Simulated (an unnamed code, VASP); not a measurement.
Two plane-wave programs on N

```
N
1.0
     6.11785    0.00000    0.00000
     0.00000    6.11785    0.00000
     0.00000    0.00000    6.11785
N
8
Direct
  0.05189 0.05189 0.05189
  0.44811 0.94811 0.55189
  0.55189 0.44811 0.94811
  0.94811 0.55189 0.44811
  0.94811 0.94811 0.94811
  0.55189 0.05189 0.44811
  0.44811 0.55189 0.05189
  0.05189 0.44811 0.55189
```

Alike in both runs: functional PBEsol; k mesh 4 × 4 × 4; occupations gaussian, width 0.02 eV; no spin polarisation.

The unnamed code relaxed the structure, and its values are those at the end. VASP's run is a single point on that final structure, the one shown.

|  | VASP | unnamed code |
| --- | --- | --- |
| version | VASP 6.6.1 | unnamed code |
| potentials or method | VASP PAW PBE potentials, release 64 (N) | scalar-relativistic, plane waves, PAW |
| plane-wave cutoff (eV) | 520 | 420 |
| valence electrons in the cell | 40 | 40 |

|  | VASP | unnamed code | unnamed code less VASP |
| --- | --- | --- | --- |
| gap on the k mesh at the Fermi level (eV) | 7.63 | 7.68 | +0.045 |
| least direct gap on the mesh (eV) | 7.64 | 7.69 | +0.046 |
| pressure (GPa) | 1.7 | 0.0 | -1.73 |
| rms of the force components (eV/Å) | 1.085 | 0.004 | -1.0814 |

VASP's potentials were made for PBE, not for PBEsol. One of these differences is far larger than is usual between the two programs; its cause wasn't traced. The functional is the same, so the differences come from potentials, cutoffs and numerics.

Noted on VASP's run: the standard files for N, O and F lose accuracy on very short bonds.
